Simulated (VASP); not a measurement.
Crystal: Al.

```
Al
1.0
     0.00000    2.02481    2.02481
     2.02481    0.00000    2.02481
     2.02481    2.02481    0.00000
Al
1
Direct
  0.00000 0.00000 0.00000
```

| Property | Result |
| --- | --- |
| Program | VASP 6.6.1 |
| Task | relaxation of cell and atoms |
| Functional | r2SCAN |
| Potentials or basis | VASP PAW PBE potentials, release 64 (Al) |
| Cutoff | 550 eV |
| k mesh | 16 × 16 × 16 |
| Occupations | fermi-dirac, width 0.05 eV |
| Spin | no spin polarisation |

At the start: pressure -3.8 GPa; volume 16.60 Å³/atom.

Problem. Where does the relaxation end?

Solution. Over 17 steps the energy falls by 9.1 meV/atom and the volume is 15.87 Å³/atom (-4.4 %); space group Fm-3m (No. 225, to 0.1 Å) before and after.

Step by step:
```
step  energy change (eV)  largest force (eV/Å)  pressure (GPa)  volume (Å³)
   1              0.0000                0.0000           -3.79        16.60
   2             -0.0084                0.0000            1.19        15.68
   3             -0.0091                0.0000            0.04        15.87
   4             -0.0091                0.0000           -0.05        15.88
   5             -0.0091                0.0000           -0.05        15.88
   6             -0.0091                0.0000           -0.05        15.88
   7             -0.0091                0.0000           -0.05        15.88
   8             -0.0091                0.0000           -0.05        15.88
   9             -0.0091                0.0000           -0.05        15.88
  10             -0.0091                0.0000           -0.05        15.88
  11             -0.0091                0.0000           -0.05        15.88
  12             -0.0091                0.0000           -0.04        15.88
  13             -0.0091                0.0000           -0.04        15.88
  14             -0.0091                0.0000           -0.04        15.88
  15             -0.0091                0.0000           -0.03        15.88
  16             -0.0091                0.0000           -0.02        15.88
  17             -0.0091                0.0000            0.02        15.87
```

Final structure:
```
Al
1.0
     0.00000    1.99458    1.99458
     1.99458    0.00000    1.99458
     1.99458    1.99458    0.00000
Al
1
Direct
  0.00000 0.00000 0.00000
```

Caveat: the PAW data sets were made with another functional, which shifts forces and pressure a little.

The r2SCAN cell relaxation behind this took 4.2 min (wall time) on one MPI rank of Intel Xeon 8481C. Launch command: `mpirun -np 1 vasp_std > vasp.out`. The host was shared with other jobs, which can slow a run.
